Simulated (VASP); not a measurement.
# In2O3 (R-3c) in VASP: further runs

The runs below take In2O3 through single point, with PBE.

All numbers are computed with VASP 6.6.1; they aren't measurements. Logs are shortened: lines on timing, memory, paths and dates and some standing lists are left out, and cuts for length are marked.

**1. The cell of the first run**

The structure is trigonal, space group R-3c (No. 167). The conventional cell has a = 5.576 Å, b = 5.576 Å, c = 14.758 Å, α = 90.00°, β = 90.00°, γ = 120.00°. In (site symmetry 3) has 6 O at 2.16 to 2.29 Å within 2.9 Å. Within 3.0 Å of O (site symmetry 2) lie 4 In at 2.16 to 2.29 Å and 4 O at 2.86 to 2.99 Å.

**2. Single point, PBE**

Input file INCAR:

```
PREC     = Accurate       # precision mode
ENCUT    = 600            # plane-wave cutoff, eV
EDIFF    = 1E-6           # SCF threshold, eV
ISMEAR   = 0              # smearing method
SIGMA    = 0.02           # smearing width, eV
LREAL    = False          # projectors in reciprocal space
LASPH    = True           # aspherical terms in the spheres
NELM     = 120            # most SCF steps
ALGO     = Normal         # electronic algorithm
ISIF     = 2              # what is computed and relaxed
LWAVE    = False          # write WAVECAR
LCHARG   = False          # write CHGCAR
GGA      = PE             # functional
NBANDS   = 55             # bands
GGA_COMPAT= False
```

Input file KPOINTS:

```
Automatic mesh
0
Gamma
  6 6 6
```

Input file POSCAR:

```
In2O3
1.0
    2.7878056966      1.6095403693      4.9194784957
   -2.7878056966      1.6095403693      4.9194784957
    0.0000000000     -3.2190807387      4.9194784957
In O
4 6
Direct
    0.3571998969      0.3571998969      0.3571998969
    0.1428001031      0.1428001031      0.1428001031
    0.6428001031      0.6428001031      0.6428001031
    0.8571998969      0.8571998969      0.8571998969
    0.5465510601      0.9534489399      0.2500000000
    0.2500000000      0.5465510601      0.9534489399
    0.9534489399      0.2500000000      0.5465510601
    0.4534489399      0.0465510601      0.7500000000
    0.7500000000      0.4534489399      0.0465510601
    0.0465510601      0.7500000000      0.4534489399
```

Potentials or basis: VASP PAW PBE potentials, release 64 (In_d, O).

Command:

```console
> cat potpaw_PBE.64/In_d/POTCAR potpaw_PBE.64/O/POTCAR > POTCAR
> mpirun -np 1 vasp_std > vasp.out
```

OUTCAR:

```text
PREC = Accurate
   ENCUT = 600
   EDIFF = 1E-6
   ISMEAR = 0
   LREAL = False
   LASPH = True
   NELM = 120
   ISIF = 2
   GGA = PE

 ion  position               nearest neighbor table
   1  0.357  0.357  0.357-   9 2.16   8 2.16  10 2.16   7 2.29   6 2.29   5 2.29   2 3.16   3 3.30
                             3 3.30   3 3.30   2 3.67   2 3.67   2 3.67
   2  0.143  0.143  0.143-  10 2.16   8 2.16   9 2.16   6 2.29   7 2.29   5 2.29   1 3.16   4 3.30
                             4 3.30   4 3.30   1 3.67   1 3.67   1 3.67
   3  0.643  0.643  0.643-   6 2.16   5 2.16   7 2.16  10 2.29   9 2.29   8 2.29   4 3.16   1 3.30
                             1 3.30   1 3.30   4 3.67   4 3.67   4 3.67
   4  0.857  0.857  0.857-   7 2.16   5 2.16   6 2.16   9 2.29  10 2.29   8 2.29   3 3.16   2 3.30
                             2 3.30   2 3.30   3 3.67   3 3.67   3 3.67
   5  0.547  0.953  0.250-   3 2.16   4 2.16   1 2.29   2 2.29
   6  0.250  0.547  0.953-   3 2.16   4 2.16   2 2.29   1 2.29
   7  0.953  0.250  0.547-   4 2.16   3 2.16   1 2.29   2 2.29
   8  0.453  0.047  0.750-   1 2.16   2 2.16   3 2.29   4 2.29
   9  0.750  0.453  0.047-   1 2.16   2 2.16   4 2.29   3 2.29
  10  0.047  0.750  0.453-   2 2.16   1 2.16   3 2.29   4 2.29

  LATTYP: Found a trigonal (rhomboedric) cell.
 ALAT       =     5.8790942731
 COS(alpha) =     0.5502883385

  Lattice vectors:

 A1 = (   2.7878056966,   1.6095403693,   4.9194784957)
 A2 = (  -2.7878056966,   1.6095403693,   4.9194784957)
 A3 = (   0.0000000000,  -3.2190807387,   4.9194784957)

Analysis of symmetry for initial positions (statically):
=====================================================================
 Subroutine PRICEL returns:
 Original cell was already a primitive cell.

 Routine SETGRP: Setting up the symmetry group for a
 trigonal (rhombohedral) supercell.

 Subroutine GETGRP returns: Found 12 space group operations
 (whereof  6 operations were pure point group operations)
 out of a pool of 12 trial point group operations.

The static configuration has the point symmetry S_6 .
 The point group associated with its full space group is D_3d.

Analysis of symmetry for dynamics (positions and initial velocities):
=====================================================================
 Subroutine PRICEL returns:
 Original cell was already a primitive cell.

 Routine SETGRP: Setting up the symmetry group for a
 trigonal (rhombohedral) supercell.

 Subroutine GETGRP returns: Found 12 space group operations
 (whereof  6 operations were pure point group operations)
 out of a pool of 12 trial point group operations.

The dynamic configuration has the point symmetry S_6 .
 The point group associated with its full space group is D_3d.

 Subroutine INISYM returns: Found 12 space group operations
 (whereof  6 operations are pure point group operations),
 and found     1 'primitive' translations

----------------------------------------------------------------------------------------

                                     Primitive cell

  volume of cell :     132.4447

  direct lattice vectors                    reciprocal lattice vectors
     2.787805697  1.609540369  4.919478496     0.179352528  0.103549230  0.067757860
    -2.787805697  1.609540369  4.919478496    -0.179352528  0.103549230  0.067757860
     0.000000000 -3.219080739  4.919478496     0.000000000 -0.207098461  0.067757860

  length of vectors
     5.879094273  5.879094273  5.879094273     0.217901125  0.217901125  0.217901125

  position of ions in fractional coordinates (direct lattice)
     0.357199897  0.357199897  0.357199897
     0.142800103  0.142800103  0.142800103
     0.642800103  0.642800103  0.642800103
     0.857199897  0.857199897  0.857199897
     0.546551060  0.953448940  0.250000000
     0.250000000  0.546551060  0.953448940
     0.953448940  0.250000000  0.546551060
     0.453448940  0.046551060  0.750000000
     0.750000000  0.453448940  0.046551060
     0.046551060  0.750000000  0.453448940

  ion indices of the primitive-cell ions
   primitive index   ion index
                 1           1
                 2           2
                 3           3
                 4           4
                 5           5
                 6           6
                 7           7
                 8           8
                 9           9
                10          10

----------------------------------------------------------------------------------------

 KPOINTS: Automatic mesh

Automatic generation of k-mesh.
 Grid dimensions read from file:
 generate k-points for:    6    6    6

 Generating k-lattice:

  Cartesian coordinates                     Fractional coordinates (reciprocal lattice)
     0.029892088  0.017258205  0.011292977     0.166666667  0.000000000  0.000000000
    -0.029892088  0.017258205  0.011292977     0.000000000  0.166666667  0.000000000
     0.000000000 -0.034516410  0.011292977     0.000000000  0.000000000  0.166666667

  Length of vectors
     0.036316854  0.036316854  0.036316854

  Shift w.r.t. Gamma in fractional coordinates (k-lattice)
     0.000000000  0.000000000  0.000000000

 Subroutine IBZKPT returns following result:
 ===========================================

 Found     32 irreducible k-points:

 Following reciprocal coordinates:
            Coordinates               Weight
  0.000000  0.000000  0.000000      1.000000
  0.166667  0.000000  0.000000      6.000000
  0.333333  0.000000  0.000000      6.000000
  0.500000  0.000000  0.000000      3.000000
  0.166667  0.166667  0.000000      6.000000
  0.333333  0.166667  0.000000     12.000000
[... 16 lines left out ...]
  0.500000  0.500000  0.166667      6.000000
 -0.333333  0.500000  0.166667     12.000000
 [... further k-points ...]
   k-points           NKPTS =     32   k-points in BZ     NKDIM =     32   number of bands    NBANDS=     55
   number of dos      NEDOS =    301   number of ions     NIONS =     10
   total plane-waves  NPLWV = 110592
   dimension x,y,z NGX =    48 NGY =   48 NGZ =   48
   dimension x,y,z NGXF=    96 NGYF=   96 NGZF=   96
   ions per type =               4   6
   NGX,Y,Z   is equivalent  to a cutoff of  13.57, 13.57, 13.57 a.u.
   NGXF,Y,Z  is equivalent  to a cutoff of  27.15, 27.15, 27.15 a.u.
 SYSTEM =  unknown system
   PREC   = accura    normal or accurate (medium, high low for compatibility)
   ISTART =      0    job   : 0-new  1-cont  2-samecut
   ICHARG =      2    charge: 1-file 2-atom 10-const
   ISPIN  =      1    spin polarized calculation?
   LNONCOLLINEAR =      F non collinear calculations
   LSORBIT =      F    spin-orbit coupling
   LASPH  =      T    aspherical Exc in radial PAW
   ENCUT  =  600.0 eV  44.10 Ry    6.64 a.u.  11.74 11.74 11.74*2*pi/ulx,y,z
   NELM   =    120;   NELMIN=  2; NELMDL= -5     # of ELM steps
   EDIFF  = 0.1E-05   stopping-criterion for ELM
   LREAL  =      F    real-space projection
   EDIFFG = 0.1E-04   stopping-criterion for IOM
   NSW    =      0    number of steps for IOM
   IBRION =     -1    ionic relax: 0-MD 1-quasi-New 2-CG
   NFREE  =      0    steps in history (QN), initial steepest desc. (CG)
   ISIF   =      2    stress and relaxation
   ISYM   =      2    0-nonsym 1-usesym 2-fastsym
   POTIM  = 0.5000    time-step for ionic-motion
   TEBEG  =    0.0;   TEEND  =   0.0 temperature during run
   PSTRESS=    0.0 pullay stress
   NELECT =      88.0000    total number of electrons
   NUPDOWN=      -1.0000    fix difference up-down
   EMIN   =  10.00;   EMAX   =-10.00  energy-range for DOS
   EFERMI =   0.00;   METHOD = LEGACY
   ISMEAR =     0;   SIGMA  =   0.02  broadening in eV -4-tet -1-fermi 0-gaus
   EFERMI_NEDOS =   21; number of points for ismear=-14 and -15
   IALGO  =     38    algorithm
   IMIX   =      4    mixing-type and parameters
     AMIX     =   0.40;   BMIX     =  1.00
     AMIX_MAG =   1.60;   BMIX_MAG =  1.00
  volume/ion in A,a.u.               =      13.24        89.38
  Fermi-wavevector in a.u.,A,eV,Ry     =   1.428535  2.699539 27.765568  2.040712
  Thomas-Fermi vector in A             =   2.548586
   LORBIT       =      0    0 simple, 1 ext, 2 COOP (PROOUT), +10 PAW based schemes
   GGA     = PE    functional components
   LHFCALC =     F    Hartree Fock is set to
   AEXX    =    0.0000 exact exchange contribution
   IVDW    =     0    specifies the selected vdW correction
   LEPSILON=     F    determine dielectric tensor
   LRPA    =     F    only Hartree local field effects (RPA)
 non-spin polarized calculation
 Gauss-broadening in eV      SIGMA  =   0.02
  energy-cutoff  :      600.00
  volume of cell :      132.44
 maximum number of plane-waves:      4442
   NGX = 23   NGY = 23   NGZ = 23

 number of electron      88.0000007 magnetization

 Free energy of the ion-electron system (eV)
  ---------------------------------------------------
  ext. energy  EPLUGINS =         0.00000000
  ---------------------------------------------------
  free energy    TOTEN  =       -55.48809531 eV

  energy without entropy =      -55.48809531  energy(sigma->0) =      -55.48809531

 E-fermi :   5.1876     XC(G=0): -10.9749

 val. band max:        5.0579934320   @ k =  -0.1667   0.1667   0.0000
 cond. band min:       6.0178537832   @ k =   0.0000   0.0000   0.0000
 fundamental gap:      0.9598603511
 Fermi energy:         5.1875838530

 k-point     1 :       0.0000    0.0000    0.0000
  band No.  band energies     occupation
      1     -12.2857      2.00000
      2     -11.4848      2.00000
      3     -11.4848      2.00000
      4     -11.2888      2.00000
      5     -11.2888      2.00000
      6     -11.2091      2.00000
[... 47 lines left out ...]
     54      14.7008      0.00000
     55      15.1726      0.00000

 k-point     2 :       0.1667    0.0000    0.0000
  band No.  band energies     occupation
      1     -12.2159      2.00000
      2     -11.4761      2.00000
      3     -11.4710      2.00000
      4     -11.3508      2.00000
      5     -11.3038      2.00000
      6     -11.2330      2.00000
[... 47 lines left out ...]
     54      15.2658      0.00000
     55      15.2679      0.00000

 k-point     3 :       0.3333    0.0000    0.0000
  band No.  band energies     occupation
      1     -12.0268      2.00000
      2     -11.5284      2.00000
      3     -11.4452      2.00000
      4     -11.4303      2.00000
      5     -11.3442      2.00000
      6     -11.2919      2.00000
[... 1152 lines left out ...]
 k-point    23 :       0.5000    0.5000    0.1667
  band No.  band energies     occupation
      1     -11.8894      2.00000
      2     -11.6554      2.00000
      3     -11.4872      2.00000
      4     -11.4012      2.00000
      5     -11.3655      2.00000
      6     -11.2313      2.00000
[... 47 lines left out ...]
     54      15.6951      0.00000
     55      16.1806      0.00000

 k-point    24 :      -0.3333    0.5000    0.1667
  band No.  band energies     occupation
      1     -11.8250      2.00000
      2     -11.6955      2.00000
      3     -11.4977      2.00000
      4     -11.4332      2.00000
      5     -11.3277      2.00000
      6     -11.2407      2.00000
[... 47 lines left out ...]
     54      15.4060      0.00000
     55      16.0284      0.00000

 [... further k-points ...]

------------------------ aborting loop because EDIFF is reached ----------------------------------------

  FORCE on cell =-STRESS in cart. coord.  units (eV):
  Direction    XX          YY          ZZ          XY          YZ          ZX
  --------------------------------------------------------------------------------------
  -------------------------------------------------------------------------------------
  Total        0.2500810      0.2500810      0.1220114     -0.0000000     -0.0000000      0.0000000
  in kB        3.0252171      3.0252171      1.4759659     -0.0000000     -0.0000000      0.0000000
  external PRESSURE =       2.5088001 kB  Pullay stress =       0.0000000 kB

 VOLUME and BASIS-vectors are now :
 -----------------------------------------------------------------------------
  energy-cutoff  :      600.00
  volume of cell :      132.44
      direct lattice vectors                 reciprocal lattice vectors
     2.787805697  1.609540369  4.919478496     0.179352528  0.103549230  0.067757860
    -2.787805697  1.609540369  4.919478496    -0.179352528  0.103549230  0.067757860
     0.000000000 -3.219080739  4.919478496     0.000000000 -0.207098461  0.067757860

 POSITION                                       TOTAL-FORCE (eV/Angst)
 -----------------------------------------------------------------------------------
      0.00000     -0.00000      5.27171        -0.000000      0.000000     -0.012966
      0.00000     -0.00000      2.10751        -0.000000     -0.000000      0.012966
      0.00000     -0.00000      9.48672        -0.000000     -0.000000      0.012966
      0.00000     -0.00000     12.65093        -0.000000      0.000000     -0.012966
     -1.13435      1.60954      8.60909        -0.010857     -0.000000     -0.000000
     -0.82673     -1.78715      8.60909         0.005429     -0.009403      0.000000
      1.96108      0.17761      8.60909         0.005429      0.009403      0.000000
      1.13435     -1.60954      6.14935         0.010857     -0.000000      0.000000
      0.82673      1.78715      6.14935        -0.005429      0.009403      0.000000
     -1.96108     -0.17761      6.14935        -0.005429     -0.009403      0.000000
 -----------------------------------------------------------------------------------
    total drift:                                0.000000     -0.000000      0.000000

  FREE ENERGIE OF THE ION-ELECTRON SYSTEM (eV)
  ---------------------------------------------------
  free  energy   TOTEN  =       -55.4880953123 eV

  energy  without entropy=      -55.4880953123  energy(sigma->0) =      -55.48809531
```

Wall time 7.7 min (1 thread of Oxide Virtual Turin-like, shared host); peak memory 0.4 GiB.

What came out:

```yaml
Free_energy: -55.4881 eV
Pressure: 0.3 GPa
Largest_force: 0.013 eV/Å
Band_gap_on_the_k_mesh: 0.96 eV (least direct gap 1.04 eV)
```

Forces in eV/Å, atoms in the order of the input:
```
In   0.000  0.000 -0.013
In   0.000  0.000  0.013
In   0.000  0.000  0.013
In   0.000  0.000 -0.013
O   -0.011  0.000  0.000
O    0.005 -0.009  0.000
O    0.005  0.009  0.000
O    0.011  0.000  0.000
O   -0.005  0.009  0.000
O   -0.005 -0.009  0.000
```

Caveat: spin-orbit coupling is left out, which moves the levels of the heavy elements.

[end of part 1 of 2]
